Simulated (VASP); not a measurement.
# Li2Sb (P1) in VASP: single point with r2SCAN

Aim: the single point of Li2Sb with r2SCAN.

Everything below comes from runs of VASP 6.6.1. Logs are shortened: lines on timing, memory, paths and dates and some standing lists are left out, and cuts for length are marked.

### 1 The cell of the first run

The typed cell holds 3 atoms: a = 4.449 Å, b = 4.462 Å, c = 4.384 Å, α = 60.42°, β = 59.52°, γ = 60.32°.

### 2 Single point, r2SCAN

Input file POSCAR:

```
Li2Sb
1.0
   -0.0055580000      3.1511320000      3.1411740000
    3.1411690000     -0.0337070000      3.1693220000
    3.0805870000      3.1186990000      0.0268750000
Li Sb
2 1
Direct
    0.4867540000      0.5104050000      0.5187490000
    0.2586850000      0.2725020000      0.2438610000
    0.0533600000      0.9867630000      0.9872150000
```

Input file INCAR.step1:

```
SYSTEM = Li2Sb
ALGO     = Normal         ! electronic algorithm
EDIFF    = 1E-5           ! SCF threshold, eV
ENCUT    = 720            ! plane-wave cutoff, eV
GGA      = PE             ! functional
GGA_COMPAT= .FALSE.      
ISMEAR   = -1             ! smearing method
LASPH    = .TRUE.         ! aspherical terms in the spheres
LCHARG   = .FALSE.        ! write CHGCAR
LREAL    = .FALSE.        ! projectors in reciprocal space
LWAVE    = .TRUE.         ! write WAVECAR
NBANDS   = 12             ! bands
NELM     = 120            ! most SCF steps
PREC     = Accurate       ! precision mode
SIGMA    = 0.1            ! smearing width, eV
```

Input file INCAR.step2:

```
SYSTEM = Li2Sb
ALGO     = Normal         ! electronic algorithm
EDIFF    = 1E-6           ! SCF threshold, eV
ENCUT    = 720            ! plane-wave cutoff, eV
GGA_COMPAT= .FALSE.      
ISIF     = 2              ! what is computed and relaxed
ISMEAR   = -1             ! smearing method
ISTART   = 1            
LASPH    = .TRUE.         ! aspherical terms in the spheres
LCHARG   = .FALSE.        ! write CHGCAR
LMIXTAU  = .TRUE.       
LREAL    = .FALSE.        ! projectors in reciprocal space
LWAVE    = .FALSE.        ! write WAVECAR
METAGGA  = R2SCAN         ! meta-GGA
NBANDS   = 12             ! bands
NELM     = 120            ! most SCF steps
PREC     = Accurate       ! precision mode
SIGMA    = 0.1            ! smearing width, eV
```

Input file KPOINTS:

```
Automatic mesh
0
Gamma
  5 5 5
  0 0.5 0.5
```

Potentials or basis: VASP PAW PBE potentials, release 64 (Li_sv, Sb).

The run is started by

```sh
cat potpaw_PBE.64/Li_sv/POTCAR potpaw_PBE.64/Sb/POTCAR > POTCAR
cp INCAR.step1 INCAR
mpirun -np 1 vasp_std > vasp.out
cp INCAR.step2 INCAR
mpirun -np 1 vasp_std > vasp.out
```

OUTCAR:

```text
SYSTEM = Li2Sb
   EDIFF = 1E-6
   ENCUT = 720
   ISIF = 2
   ISMEAR = -1
   ISTART = 1
   LASPH = .TRUE.
   LREAL = .FALSE.
   METAGGA = R2SCAN
   NELM = 120
   PREC = Accurate

 ion  position               nearest neighbor table
   1  0.487  0.510  0.519-   2 2.59   3 2.95   3 3.02   3 3.05
   2  0.259  0.273  0.244-   1 2.59   3 2.62   3 2.67   3 2.71   3 2.88
   3  0.053  0.987  0.987-   2 2.62   2 2.67   2 2.71   2 2.88   1 2.95   1 3.02   1 3.05

  LATTYP: Found a triclinic cell.
 ALAT       =     4.3837223889
 B/A-ratio  =     1.0149687618
 C/A-ratio  =     1.0154728501
 COS(alpha) =     0.0031813506
 COS(beta)  =     0.4899121495
 COS(gamma) =     0.5073003445

  Lattice vectors:

 A1 = (  -3.0805870000,  -3.1186990000,  -0.0268750000)
 A2 = (   0.0055580000,  -3.1511320000,  -3.1411740000)
 A3 = (   0.0605820000,  -3.1524060000,   3.1424470000)

Analysis of symmetry for initial positions (statically):
=====================================================================
 Subroutine PRICEL returns:
 Original cell was already a primitive cell.

 Routine SETGRP: Setting up the symmetry group for a
 triclinic supercell.

 Subroutine GETGRP returns: Found  1 space group operations
 (whereof  1 operations were pure point group operations)
 out of a pool of  2 trial point group operations.

The static configuration has the point symmetry C_1 .

Analysis of symmetry for dynamics (positions and initial velocities):
=====================================================================
 Subroutine PRICEL returns:
 Original cell was already a primitive cell.

 Routine SETGRP: Setting up the symmetry group for a
 triclinic supercell.

 Subroutine GETGRP returns: Found  1 space group operations
 (whereof  1 operations were pure point group operations)
 out of a pool of  2 trial point group operations.

The dynamic configuration has the point symmetry C_1 .

 Subroutine INISYM returns: Found  1 space group operations
 (whereof  1 operations are pure point group operations),
 and found     1 'primitive' translations

----------------------------------------------------------------------------------------

                                     Primitive cell

  volume of cell :      61.6528

  direct lattice vectors                    reciprocal lattice vectors
    -0.005558000  3.151132000  3.141174000    -0.160334324  0.156991186  0.160579743
[... 92 lines left out ...]
   IBRION =     -1    ionic relax: 0-MD 1-quasi-New 2-CG
   NFREE  =      0    steps in history (QN), initial steepest desc. (CG)
   ISIF   =      2    stress and relaxation
   ISYM   =      2    0-nonsym 1-usesym 2-fastsym
   POTIM  = 0.5000    time-step for ionic-motion
   TEBEG  =    0.0;   TEEND  =   0.0 temperature during run
   PSTRESS=    0.0 pullay stress
   NELECT =      11.0000    total number of electrons
   NUPDOWN=      -1.0000    fix difference up-down
   EMIN   =  10.00;   EMAX   =-10.00  energy-range for DOS
   EFERMI =   0.00;   METHOD = LEGACY
   ISMEAR =    -1;   SIGMA  =   0.10  broadening in eV -4-tet -1-fermi 0-gaus
   EFERMI_NEDOS =   21; number of points for ismear=-14 and -15
   IALGO  =     38    algorithm
   IMIX   =      4    mixing-type and parameters
     AMIX     =   0.40;   BMIX     =  1.00
     AMIX_MAG =   1.60;   BMIX_MAG =  1.00
  volume/ion in A,a.u.               =      20.55       138.68
  Fermi-wavevector in a.u.,A,eV,Ry     =   0.921626  1.741620 11.556712  0.849394
  Thomas-Fermi vector in A             =   2.047063
   LORBIT       =      0    0 simple, 1 ext, 2 COOP (PROOUT), +10 PAW based schemes
   METAGGA = R2SCAN    functional components
   LHFCALC =     F    Hartree Fock is set to
   AEXX    =    0.0000 exact exchange contribution
   IVDW    =     0    specifies the selected vdW correction
   LEPSILON=     F    determine dielectric tensor
   LRPA    =     F    only Hartree local field effects (RPA)
 non-spin polarized calculation
  energy-cutoff  :      720.00
  volume of cell :       61.65
 maximum number of plane-waves:      2726
   NGX = 19   NGY = 19   NGZ = 19

 number of electron      11.0000000 magnetization

 Free energy of the ion-electron system (eV)
  ---------------------------------------------------
  ext. energy  EPLUGINS =         0.00000000
  ---------------------------------------------------
  free energy    TOTEN  =       -31.62657402 eV

  energy without entropy =      -31.56733781  energy(sigma->0) =      -31.59695592

 E-fermi :   3.1342     XC(G=0):  -8.9348

 val. band max:        3.1019214959   @ k =   0.2000  -0.3000   0.1000
 cond. band min:       3.1435043250   @ k =  -0.2000   0.1000   0.1000
 fundamental gap:      0.0415828291
 Fermi energy:         3.1341671140

 k-point     1 :       0.0000    0.1000    0.1000
  band No.  band energies     occupation
      1     -44.5994      2.00000
      2     -43.7978      2.00000
      3      -6.1750      2.00000
      4       3.4778      0.06234
      5       3.7239      0.00548
      6       3.8919      0.00102
      7       8.0063      0.00000
      8       8.4780      0.00000
      9       8.6996      0.00000
     10       8.9943      0.00000
     11      10.0863      0.00000
     12      11.5626      0.00000
[... 331 lines left out ...]
 k-point    24 :      -0.4000   -0.1000    0.1000
  band No.  band energies     occupation
      1     -44.5989      2.00000
      2     -43.7979      2.00000
      3      -5.3343      2.00000
      4       0.4002      2.00000
      5       2.3648      1.99909
      6       3.0470      1.41035
      7       7.5893      0.00000
      8       7.8336      0.00000
      9       9.2590      0.00000
     10      10.6349      0.00000
     11      12.3623      0.00000
     12      13.6743      0.00000

 [... further k-points ...]
[... 5 lines left out ...]
  --------------------------------------------------------------------------------------
  -------------------------------------------------------------------------------------
  Total        0.5889908      0.0181347      0.0386098      0.4561786     -0.6631174      0.3997304
  in kB       15.3061511      0.4712669      1.0033553     11.8547487    -17.2324845     10.3878256
  external PRESSURE =       5.5935911 kB  Pullay stress =       0.0000000 kB

 VOLUME and BASIS-vectors are now :
 -----------------------------------------------------------------------------
  energy-cutoff  :      720.00
  volume of cell :       61.65
      direct lattice vectors                 reciprocal lattice vectors
    -0.005558000  3.151132000  3.141174000    -0.160334324  0.156991186  0.160579743
     3.141169000 -0.033707000  3.169322000     0.157522164 -0.156956409  0.157732705
     3.080587000  3.118699000  0.026875000     0.163704230  0.160326316 -0.160544916

 POSITION                                       TOTAL-FORCE (eV/Angst)
 -----------------------------------------------------------------------------------
      3.19861      3.13444      3.16056        -0.126771     -0.035094      0.177549
      1.60577      1.56649      1.68277        -0.236209      0.179040     -0.086336
      6.14049      3.21371      3.32151         0.362980     -0.143946     -0.091213
 -----------------------------------------------------------------------------------
    total drift:                               -0.004362     -0.039808     -0.018727

  FREE ENERGIE OF THE ION-ELECTRON SYSTEM (eV)
  ---------------------------------------------------
  free  energy   TOTEN  =       -31.6265740247 eV

  energy  without entropy=      -31.5673378099  energy(sigma->0) =      -31.59695592
```

OSZICAR.step1:

```text
N       E                     dE             d eps       ncg     rms          rms(c)
DAV:   1     0.399856648995E+02    0.39986E+02   -0.54046E+03  1512   0.100E+03
DAV:   2    -0.137918191646E+01   -0.41365E+02   -0.40292E+02  1768   0.203E+02
DAV:   3    -0.875025996096E+01   -0.73711E+01   -0.72931E+01  2924   0.436E+01
DAV:   4    -0.895929208899E+01   -0.20903E+00   -0.20883E+00  1956   0.127E+01
DAV:   5    -0.896812240288E+01   -0.88303E-02   -0.88300E-02  2368   0.212E+00    0.234E+00
DAV:   6    -0.893099564292E+01    0.37127E-01   -0.21232E-02  1876   0.786E-01    0.137E+00
DAV:   7    -0.891464669550E+01    0.16349E-01   -0.39620E-02  1916   0.129E+00    0.119E-01
DAV:   8    -0.891490790944E+01   -0.26121E-03   -0.43229E-03  1928   0.515E-01    0.453E-02
DAV:   9    -0.891497263014E+01   -0.64721E-04   -0.26656E-04  2348   0.103E-01    0.403E-02
DAV:  10    -0.891498278560E+01   -0.10155E-04   -0.28083E-05  1804   0.352E-02    0.504E-03
DAV:  11    -0.891498363497E+01   -0.84937E-06   -0.12433E-06   932   0.964E-03
   1 F= -.89149836E+01 E0= -.88847375E+01  d E =-.604922E-01
```

Wall time 6 min (1 thread of Intel Xeon (Emerald Rapids), shared host); peak memory 0.3 GiB.

What came out:

| Item | Value |
| --- | --- |
| Free energy | -31.6266 eV |
| Pressure | 0.6 GPa |
| Largest force | 0.401 eV/Å |
| Band gap on the k mesh | zero (an odd number of electrons rules out a gap without spin polarisation) |

Forces on the atoms (eV/Å):
```
Li  -0.127 -0.035  0.178
Li  -0.236  0.179 -0.086
Sb   0.363 -0.144 -0.091
```

Caveat: the PAW data sets were made with another functional, which shifts forces and pressure a little; spin-orbit coupling is left out, which moves the levels of the heavy elements.

The gap in the log of VASP goes by the Fermi energy; the results here count the filled bands.